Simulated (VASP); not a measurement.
# HfB2 (P6/mmm) in VASP: further runs, part 2 of 2

VASP 6.6.1. The steps go on from the part before.

## 3. Single point, LDA

This run uses another cell than the first one, of 9.58 Å³/atom.

INCAR reads:

```
SYSTEM = HfB2
  PREC = Accurate
  ENCUT = 500
  EDIFF = 1E-6
  ISMEAR = 0
  SIGMA = 0.15
  LREAL = .False.
  LASPH = .True.
  NELM = 120
  ALGO = Normal
  ISIF = 2
  LWAVE = .False.
  LCHARG = .False.
  NBANDS = 15
  GGA_COMPAT = .False.
```

KPOINTS reads:

```
Automatic mesh
0
Gamma
  11 11 8
  0 0 0
```

POSCAR reads:

```
HfB2
1.0
    3.1099782114      0.0000000000      0.0000000000
   -1.5549891057      2.6933201363      0.0000000000
    0.0000000000      0.0000000000      3.4328691733
Hf B
1 2
Direct
    0.0000000000      0.0000000000      0.0000000000
    0.3333333333      0.6666666667      0.5000000000
    0.6666666667      0.3333333333      0.5000000000
```

Potentials or basis: VASP PAW LDA potentials, release 64 (Hf_pv, B).

Started as:

```
> cat potpaw_LDA.64/Hf_pv/POTCAR potpaw_LDA.64/B/POTCAR > POTCAR
> mpirun -np 1 vasp_std > vasp.out
```

OUTCAR:

```text
SYSTEM = HfB2
   PREC = Accurate
   ENCUT = 500
   EDIFF = 1E-6
   ISMEAR = 0
   LREAL = .False.
   LASPH = .True.
   NELM = 120
   ISIF = 2

 ion  position               nearest neighbor table
   1  0.000  0.000  0.000-   2 2.48   3 2.48   2 2.48   3 2.48   3 2.48   3 2.48   2 2.48   2 2.48
                             3 2.48   3 2.48   2 2.48   2 2.48
   2  0.333  0.667  0.500-   3 1.80   3 1.80   3 1.80   1 2.48   1 2.48   1 2.48   1 2.48   1 2.48
                             1 2.48
   3  0.667  0.333  0.500-   2 1.80   2 1.80   2 1.80   1 2.48   1 2.48   1 2.48   1 2.48   1 2.48
                             1 2.48

  LATTYP: Found a hexagonal cell.
 ALAT       =     3.1099782114
 C/A-ratio  =     1.1038241878

  Lattice vectors:

 A1 = (   3.1099782114,   0.0000000000,   0.0000000000)
 A2 = (  -1.5549891057,   2.6933201363,   0.0000000000)
 A3 = (   0.0000000000,   0.0000000000,   3.4328691733)

Analysis of symmetry for initial positions (statically):
=====================================================================
 Subroutine PRICEL returns:
 Original cell was already a primitive cell.

 Routine SETGRP: Setting up the symmetry group for a
 hexagonal supercell.

 Subroutine GETGRP returns: Found 24 space group operations
 (whereof 24 operations were pure point group operations)
[... 189 lines left out ...]
     14      13.0742      0.00000
[... 401 lines left out ...]
      2     -22.3091      2.00000
      3     -22.0151      2.00000
      4      -4.4047      2.00000
      5       2.6231      2.00000
      6       3.7084      2.00000
      7       4.4255      2.00000
      8       6.5286      2.00000
      9       8.7755      0.00000
     10      11.4765      0.00000
     11      12.2877      0.00000
     12      13.1621      0.00000
     13      14.4526      0.00000
     14      15.2139      0.00000
     15      16.8775      0.00000

 [... further k-points ...]

------------------------ aborting loop because EDIFF is reached ----------------------------------------

  FORCE on cell =-STRESS in cart. coord.  units (eV):
  Direction    XX          YY          ZZ          XY          YZ          ZX
  --------------------------------------------------------------------------------------
  -------------------------------------------------------------------------------------
  Total       -0.2811655     -0.2811655     -0.1929470      0.0000000      0.0000000      0.0000000
  in kB      -15.6664287    -15.6664287    -10.7509310      0.0000000      0.0000000      0.0000000
  external PRESSURE =     -14.0279295 kB  Pullay stress =       0.0000000 kB

 VOLUME and BASIS-vectors are now :
 -----------------------------------------------------------------------------
  energy-cutoff  :      500.00
  volume of cell :       28.75
      direct lattice vectors                 reciprocal lattice vectors
     3.109978211  0.000000000  0.000000000     0.321545661  0.185644474  0.000000000
    -1.554989106  2.693320136  0.000000000     0.000000000  0.371288948  0.000000000
     0.000000000  0.000000000  3.432869173     0.000000000  0.000000000  0.291301518

 POSITION                                       TOTAL-FORCE (eV/Angst)
 -----------------------------------------------------------------------------------
      0.00000      0.00000      0.00000         0.000000      0.000000      0.000000
     -0.00000      1.79555      1.71643         0.000000     -0.000000      0.000000
      1.55499      0.89777      1.71643        -0.000000      0.000000      0.000000
 -----------------------------------------------------------------------------------
    total drift:                               -0.000000      0.000000     -0.000000

  FREE ENERGIE OF THE ION-ELECTRON SYSTEM (eV)
  ---------------------------------------------------
  free  energy   TOTEN  =       -28.9571462733 eV

  energy  without entropy=      -28.9554237873  energy(sigma->0) =      -28.95628503
```

stdout:

```text
POSCAR found type information on POSCAR HfB
 POSCAR found :  2 types and       3 ions
 scaLAPACK will be used
 LDA part: xc-table for (Slater(with rela. corr.)+CA(PZ))
 , standard interpolation
 POSCAR, INCAR and KPOINTS ok, starting setup
 FFT: planning ... GRIDC
 FFT: planning ... GRID_SOFT
 FFT: planning ... GRID
 WAVECAR not read
 entering main loop
```

It took 25 s on 1 thread of Intel Xeon 8481C, shared host; peak memory 0.15 GiB.

Results:

- Free energy: -28.9571 eV
- Pressure: -1.4 GPa
- Band gap on the k mesh: zero (bands 8 and 9 overlap by 1.08 eV)

Levels at points of the mesh, in eV from the Fermi level:
```
           k point  band 5  band 6  band 7  band 8  band 9  band 10  band 11  band 12
(0.00, 0.00, 0.00)   -2.94   -2.85   -2.85   -2.51    4.23     4.23     4.94     4.94
(0.00, 0.00, 0.50)   -8.28   -1.06   -1.06    0.39    0.39     1.10     1.10     2.44
```

Caveat: spin-orbit coupling is left out, which moves the levels of the heavy elements.

## 4. Single point, LDA

This run uses another cell than the first one, of 9.51 Å³/atom.

INCAR, as its differences from that of step 3:

```diff
@@ -13,2 +13,3 @@
   LCHARG = .False.
+  GGA = CA
   NBANDS = 15
```

KPOINTS reads:

```
regular mesh
0
Gamma
  11 11 8
  0 0 0
```

POSCAR reads:

```
HfB2
1.0
    3.1027700617      0.0000000000      0.0000000000
   -1.5513850308      2.6870776955      0.0000000000
    0.0000000000      0.0000000000      3.4228524508
Hf B
1 2
Direct
    0.0000000000      0.0000000000      0.0000000000
    0.3333333333      0.6666666667      0.5000000000
    0.6666666667      0.3333333333      0.5000000000
```

Started as:

```
> cat potpaw_LDA.64/Hf_pv/POTCAR potpaw_LDA.64/B/POTCAR > POTCAR
> mpirun -np 1 vasp_std > vasp.out
```

Run time: 20 s. Hardware: 1 thread of Intel Xeon (Emerald Rapids), shared host; peak memory 0.15 GiB.

The run converged. Its results:

- Free energy: -28.9575 eV
- Pressure: 0.7 GPa
- Band gap on the k mesh: zero (bands 8 and 9 overlap by 1.08 eV)

Stress tensor (GPa, compression positive):
```
0.50 0.00 0.00
0.00 0.50 0.00
0.00 0.00 1.04
```

Levels at points of the mesh, in eV from the Fermi level:
| k point | band 5 | band 6 | band 7 | band 8 | band 9 | band 10 | band 11 | band 12 |
| --- | --- | --- | --- | --- | --- | --- | --- | --- |
| (0.00, 0.00, 0.00) | -2.96 | -2.88 | -2.88 | -2.50 | 4.27 | 4.27 | 4.98 | 4.98 |
| (0.00, 0.00, 0.50) | -8.31 | -1.07 | -1.07 | 0.38 | 0.38 | 1.11 | 1.11 | 2.48 |

Caveat: spin-orbit coupling is left out, which moves the levels of the heavy elements.

## 5. The runs side by side

```csv
task,cell,gap on the mesh (eV),pressure (GPa)
relaxation of cell and atoms,"relaxed to 5 GPa from a = 3.140, b = 3.140, c = 3.480 Å, angles 90.0, 90.0, 120.0°, 3 atoms",none,5.0
single point,"a = 3.110, b = 3.110, c = 3.433 Å, angles 90.0, 90.0, 120.0°, 3 atoms",none,-1.4
single point,"a = 3.103, b = 3.103, c = 3.423 Å, angles 90.0, 90.0, 120.0°, 3 atoms",none,0.7
```

Alike in all rows: level LDA; potentials or basis VASP PAW LDA potentials, release 64 (Hf_pv, B); no spin polarisation; k mesh 11 × 11 × 8; cutoff (eV) 500; smearing gaussian 0.15 eV.

Caveats: spin-orbit coupling is left out, which moves the levels of the heavy elements; the cell is relaxed towards a set pressure, so the run minimises the enthalpy, not the energy (at least some runs).

Absolute energies hang on the potentials; compare differences alone.
